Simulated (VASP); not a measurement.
# ZrO2 (Fm-3m) in VASP: single point with HSE06

Aim: the single point of ZrO2 with HSE06.

Program: VASP 6.6.1. These are calculated values, not measurements. Logs are shortened: lines on timing, memory, paths and dates and some standing lists are left out, and cuts for length are marked.

## 1. The cell of the first run

Symmetry: Fm-3m, No. 225, cubic system. The conventional cell has a = 5.293 Å, b = 5.293 Å, c = 5.293 Å, α = 90.00°, β = 90.00°, γ = 90.00°. Zr (site symmetry m-3m) has 8 O at 2.29 Å within 3.0 Å. O (site symmetry -43m) has 4 Zr at 2.29 Å and 6 O at 2.65 Å within 3.0 Å.

## 2. Single point, HSE06 (strain +4.0%)

POSCAR

```
ZrO2
1.0
    0.0000000000      2.6465021292      2.6465021292
    2.6465021292      0.0000000000      2.6465021292
    2.6465021292      2.6465021292      0.0000000000
Zr O
1 2
Direct
    0.0000000000      0.0000000000      0.0000000000
    0.2500000000      0.2500000000      0.2500000000
    0.7500000000      0.7500000000      0.7500000000
```

INCAR.step1

```
PREC = Accurate
ENCUT = 520
EDIFF = 1E-5
ISMEAR = 0
SIGMA = 0.01
LREAL = False
LASPH = True
NELM = 120
ALGO = Normal
ISIF = 2
LWAVE = True
LCHARG = False
NBANDS = 19
GGA = PE
GGA_COMPAT = False
```

INCAR.step2

```
PREC = Accurate
ENCUT = 520
EDIFF = 1E-6
ISMEAR = 0
SIGMA = 0.01
LREAL = False
LASPH = True
NELM = 120
ALGO = Normal
ISIF = 2
LWAVE = False
LCHARG = False
GGA = PE
LHFCALC = True
HFSCREEN = 0.2079
PRECFOCK = Normal
NBANDS = 19
ISTART = 1
GGA_COMPAT = False
```

KPOINTS

```
regular mesh
0
Gamma
  6 6 6
```

Potentials or basis: VASP PAW PBE potentials, release 64 (Zr_sv, O).

Launch:

```
> cat potpaw_PBE.64/Zr_sv/POTCAR potpaw_PBE.64/O/POTCAR > POTCAR
> cp INCAR.step1 INCAR
> mpirun -np 1 vasp_std > vasp.out
> cp INCAR.step2 INCAR
> mpirun -np 1 vasp_std > vasp.out
```

OUTCAR:

```text
PREC = Accurate
   ENCUT = 520
   EDIFF = 1E-6
   ISMEAR = 0
   LREAL = False
   LASPH = True
   NELM = 120
   ISIF = 2
   GGA = PE
   LHFCALC = True
   HFSCREEN = 0.2079
   PRECFOCK = Normal
   ISTART = 1

 ion  position               nearest neighbor table
   1  0.000  0.000  0.000-   3 2.29   3 2.29   3 2.29   2 2.29   3 2.29   2 2.29   2 2.29   2 2.29

   2  0.250  0.250  0.250-   1 2.29   1 2.29   1 2.29   1 2.29
   3  0.750  0.750  0.750-   1 2.29   1 2.29   1 2.29   1 2.29

  LATTYP: Found a face centered cubic cell.
 ALAT       =     5.2930042584

  Lattice vectors:

 A1 = (   0.0000000000,   2.6465021292,   2.6465021292)
 A2 = (   2.6465021292,   0.0000000000,   2.6465021292)
 A3 = (   2.6465021292,   2.6465021292,   0.0000000000)

Analysis of symmetry for initial positions (statically):
=====================================================================
 Subroutine PRICEL returns:
 Original cell was already a primitive cell.

 Routine SETGRP: Setting up the symmetry group for a
 face centered cubic supercell.

 Subroutine GETGRP returns: Found 48 space group operations
 (whereof 48 operations were pure point group operations)
 out of a pool of 48 trial point group operations.

The static configuration has the point symmetry O_h .

Analysis of symmetry for dynamics (positions and initial velocities):
=====================================================================
 Subroutine PRICEL returns:
 Original cell was already a primitive cell.

 Routine SETGRP: Setting up the symmetry group for a
 face centered cubic supercell.

 Subroutine GETGRP returns: Found 48 space group operations
 (whereof 48 operations were pure point group operations)
 out of a pool of 48 trial point group operations.

The dynamic configuration has the point symmetry O_h .

 Subroutine INISYM returns: Found 48 space group operations
 (whereof 48 operations are pure point group operations),
 and found     1 'primitive' translations

----------------------------------------------------------------------------------------

                                     Primitive cell

  volume of cell :      37.0721

  direct lattice vectors                    reciprocal lattice vectors
     0.000000000  2.646502129  2.646502129    -0.188928622  0.188928622  0.188928622
     2.646502129  0.000000000  2.646502129     0.188928622 -0.188928622  0.188928622
     2.646502129  2.646502129  0.000000000     0.188928622  0.188928622 -0.188928622

  length of vectors
     3.742719204  3.742719204  3.742719204     0.327233972  0.327233972  0.327233972

  position of ions in fractional coordinates (direct lattice)
     0.000000000  0.000000000  0.000000000
     0.250000000  0.250000000  0.250000000
     0.750000000  0.750000000  0.750000000

  ion indices of the primitive-cell ions
   primitive index   ion index
                 1           1
                 2           2
                 3           3

----------------------------------------------------------------------------------------

 KPOINTS: regular mesh

Automatic generation of k-mesh.
 Grid dimensions read from file:
 generate k-points for:    6    6    6

 Generating k-lattice:

  Cartesian coordinates                     Fractional coordinates (reciprocal lattice)
    -0.031488104  0.031488104  0.031488104     0.166666667  0.000000000  0.000000000
     0.031488104 -0.031488104  0.031488104     0.000000000  0.166666667  0.000000000
     0.031488104  0.031488104 -0.031488104     0.000000000  0.000000000  0.166666667

  Length of vectors
     0.054538995  0.054538995  0.054538995

  Shift w.r.t. Gamma in fractional coordinates (k-lattice)
     0.000000000  0.000000000  0.000000000

 Subroutine IBZKPT returns following result:
 ===========================================

 Found     16 irreducible k-points:

 Following reciprocal coordinates:
            Coordinates               Weight
  0.000000  0.000000  0.000000      1.000000
  0.166667  0.000000  0.000000      8.000000
  0.333333  0.000000  0.000000      8.000000
  0.500000  0.000000  0.000000      4.000000
  0.166667  0.166667  0.000000      6.000000
  0.333333  0.166667  0.000000     24.000000
[... 8 lines left out ...]
 -0.333333  0.333333  0.166667     24.000000
 -0.333333  0.500000  0.166667     12.000000
   k-points           NKPTS =     16   k-points in BZ     NKDIM =    216   number of bands    NBANDS=     19
   number of dos      NEDOS =    301   number of ions     NIONS =      3
   total plane-waves  NPLWV =  21952
   dimension x,y,z NGX =    28 NGY =   28 NGZ =   28
   dimension x,y,z NGXF=    56 NGYF=   56 NGZF=   56
   ions per type =               1   2
   NGX,Y,Z   is equivalent  to a cutoff of  12.44, 12.44, 12.44 a.u.
   NGXF,Y,Z  is equivalent  to a cutoff of  24.87, 24.87, 24.87 a.u.
 SYSTEM =  unknown system
   PREC   = accura    normal or accurate (medium, high low for compatibility)
   ISTART =      1    job   : 0-new  1-cont  2-samecut
   ICHARG =      0    charge: 1-file 2-atom 10-const
   ISPIN  =      1    spin polarized calculation?
   LNONCOLLINEAR =      F non collinear calculations
   LSORBIT =      F    spin-orbit coupling
   LASPH  =      T    aspherical Exc in radial PAW
   ENCUT  =  520.0 eV  38.22 Ry    6.18 a.u.   6.96  6.96  6.96*2*pi/ulx,y,z
   NELM   =    120;   NELMIN=  2; NELMDL=  0     # of ELM steps
   EDIFF  = 0.1E-05   stopping-criterion for ELM
   LREAL  =      F    real-space projection
   EDIFFG = 0.1E-04   stopping-criterion for IOM
   NSW    =      0    number of steps for IOM
   IBRION =     -1    ionic relax: 0-MD 1-quasi-New 2-CG
   NFREE  =      0    steps in history (QN), initial steepest desc. (CG)
   ISIF   =      2    stress and relaxation
   ISYM   =      3    0-nonsym 1-usesym 2-fastsym
   POTIM  = 0.5000    time-step for ionic-motion
   TEBEG  =    0.0;   TEEND  =   0.0 temperature during run
   PSTRESS=    0.0 pullay stress
   NELECT =      24.0000    total number of electrons
   NUPDOWN=      -1.0000    fix difference up-down
   EMIN   =  10.00;   EMAX   =-10.00  energy-range for DOS
   EFERMI =   0.00;   METHOD = LEGACY
   ISMEAR =     0;   SIGMA  =   0.01  broadening in eV -4-tet -1-fermi 0-gaus
   EFERMI_NEDOS =   21; number of points for ismear=-14 and -15
   IALGO  =     38    algorithm
   IMIX   =      1    mixing-type and parameters
     AMIX     =   0.40;   BMIX     =  1.00
     AMIX_MAG =   1.60;   BMIX_MAG =  1.00
  volume/ion in A,a.u.               =      12.36        83.39
  Fermi-wavevector in a.u.,A,eV,Ry     =   1.416217  2.676261 27.288788  2.005669
  Thomas-Fermi vector in A             =   2.537574
   LORBIT       =      0    0 simple, 1 ext, 2 COOP (PROOUT), +10 PAW based schemes
   GGA     = PE    functional components
   LHFCALC =     T    Hartree Fock is set to
   PRECFOCK=normal    Normal, Fast or Accurate (Low or Medium for compatibility)
   ENCUT4O =  -1.0   cutoff for four orbital integrals eV
   NKREDX  =     1    reduce k-point grid by
   NKREDY  =     1    reduce k-point grid by
   NKREDZ  =     1    reduce k-point grid by
   AEXX    =    0.2500 exact exchange contribution
   HFSCREEN=    0.2079 screening length (either q_TF or 0.3 A-1)
   HFSCREENC=   0.2079 screening length for correlation (either q_TF or 0.3 A-1)
   ENCUTFOCK=  -1.0 apply spherical cutoff to Coloumb kernel
   IVDW    =     0    specifies the selected vdW correction
   LEPSILON=     F    determine dielectric tensor
   LRPA    =     F    only Hartree local field effects (RPA)
 non-spin polarized calculation
 Gauss-broadening in eV      SIGMA  =   0.01
  energy-cutoff  :      520.00
  volume of cell :       37.07
 maximum number of plane-waves:      1018
  NGX = 24; NGY = 24; NGZ = 24

 number of electron      24.0000015 magnetization

 Free energy of the ion-electron system (eV)
  ---------------------------------------------------
  ext. energy  EPLUGINS =         0.00000000
  ---------------------------------------------------
  free energy    TOTEN  =       -34.18323247 eV

  energy without entropy =      -34.18323247  energy(sigma->0) =      -34.18323247

 E-fermi :   5.2047     XC(G=0):  -9.1716

 val. band max:        5.0082809805   @ k =   0.5000   0.5000   0.0000
 cond. band min:       9.5751495973   @ k =   0.0000   0.0000   0.0000
 fundamental gap:      4.5668686168
 Fermi energy:         5.2047347185

 k-point     1 :       0.0000    0.0000    0.0000
  band No.  band energies     occupation
      1     -46.6098      2.00000
      2     -22.9763      2.00000
      3     -22.9763      2.00000
      4     -22.9763      2.00000
      5     -14.3328      2.00000
      6     -12.0619      2.00000
[... 11 lines left out ...]
     18      14.8444      0.00000
     19      20.0613      0.00000

 k-point     2 :       0.1667    0.0000    0.0000
  band No.  band energies     occupation
      1     -46.6029      2.00000
      2     -23.1030      2.00000
      3     -22.9894      2.00000
      4     -22.9894      2.00000
      5     -14.0406      2.00000
      6     -12.2689      2.00000
[... 11 lines left out ...]
     18      14.5114      0.00000
     19      19.4309      0.00000

 k-point     3 :       0.3333    0.0000    0.0000
  band No.  band energies     occupation
      1     -46.5892      2.00000
      2     -23.3397      2.00000
      3     -23.0154      2.00000
      4     -23.0154      2.00000
      5     -13.5415      2.00000
      6     -12.5408      2.00000
[... 11 lines left out ...]
     18      15.2819      0.00000
     19      18.6612      0.00000

 k-point     4 :       0.5000    0.0000    0.0000
  band No.  band energies     occupation
      1     -46.5823      2.00000
      2     -23.4509      2.00000
      3     -23.0285      2.00000
      4     -23.0285      2.00000
      5     -13.4210      2.00000
      6     -12.5205      2.00000
[... 231 lines left out ...]
     18      16.6249      0.00000
     19      19.9084      0.00000

 k-point    15 :      -0.3333    0.3333    0.1667
  band No.  band energies     occupation
      1     -46.5754      2.00000
      2     -23.3474      2.00000
      3     -23.2346      2.00000
      4     -23.0767      2.00000
      5     -12.9881      2.00000
      6     -12.7639      2.00000
[... 11 lines left out ...]
     18      17.3795      0.00000
     19      20.1707      0.00000

 k-point    16 :      -0.3333    0.5000    0.1667
  band No.  band energies     occupation
      1     -46.5731      2.00000
      2     -23.3949      2.00000
      3     -23.2034      2.00000
      4     -23.1047      2.00000
      5     -12.9516      2.00000
      6     -12.7384      2.00000
[... 11 lines left out ...]
     18      18.4572      0.00000
     19      20.1814      0.00000

------------------------ aborting loop because EDIFF is reached ----------------------------------------

  FORCE on cell =-STRESS in cart. coord.  units (eV):
  Direction    XX          YY          ZZ          XY          YZ          ZX
  --------------------------------------------------------------------------------------
  -------------------------------------------------------------------------------------
  Total       -5.9438386     -5.9438386     -5.9438386      0.0000000      0.0000000      0.0000000
  in kB     -256.8803307   -256.8803307   -256.8803307      0.0000000      0.0000000      0.0000000
  external PRESSURE =    -256.8803307 kB  Pullay stress =       0.0000000 kB

 VOLUME and BASIS-vectors are now :
 -----------------------------------------------------------------------------
  energy-cutoff  :      520.00
  volume of cell :       37.07
      direct lattice vectors                 reciprocal lattice vectors
     0.000000000  2.646502129  2.646502129    -0.188928622  0.188928622  0.188928622
     2.646502129  0.000000000  2.646502129     0.188928622 -0.188928622  0.188928622
     2.646502129  2.646502129  0.000000000     0.188928622  0.188928622 -0.188928622

 POSITION                                       TOTAL-FORCE (eV/Angst)
 -----------------------------------------------------------------------------------
      0.00000      0.00000      0.00000        -0.000000     -0.000000      0.000000
      1.32325      1.32325      1.32325         0.000000      0.000000      0.000000
      3.96975      3.96975      3.96975        -0.000000     -0.000000     -0.000000
 -----------------------------------------------------------------------------------
    total drift:                                0.000000      0.000000      0.000000

  FREE ENERGIE OF THE ION-ELECTRON SYSTEM (eV)
  ---------------------------------------------------
  free  energy   TOTEN  =       -34.1832324714 eV

  energy  without entropy=      -34.1832324714  energy(sigma->0) =      -34.18323247
```

Run time: 1.7 h. Hardware: 1 thread of Intel Xeon Platinum 8375C at 2.90GHz (Ice Lake), shared host; peak memory 0.29 GiB.

Results:

* Free energy: -34.1832 eV
* Pressure: -25.7 GPa
* Band gap on the k mesh: 4.57 eV (least direct gap 4.89 eV)

Caveat: the cell differs from its parent crystal (strain +4.0%); the cell stands under tension; the PAW data sets were made with another functional, which shifts forces and pressure a little. A k mesh can miss the band edges.
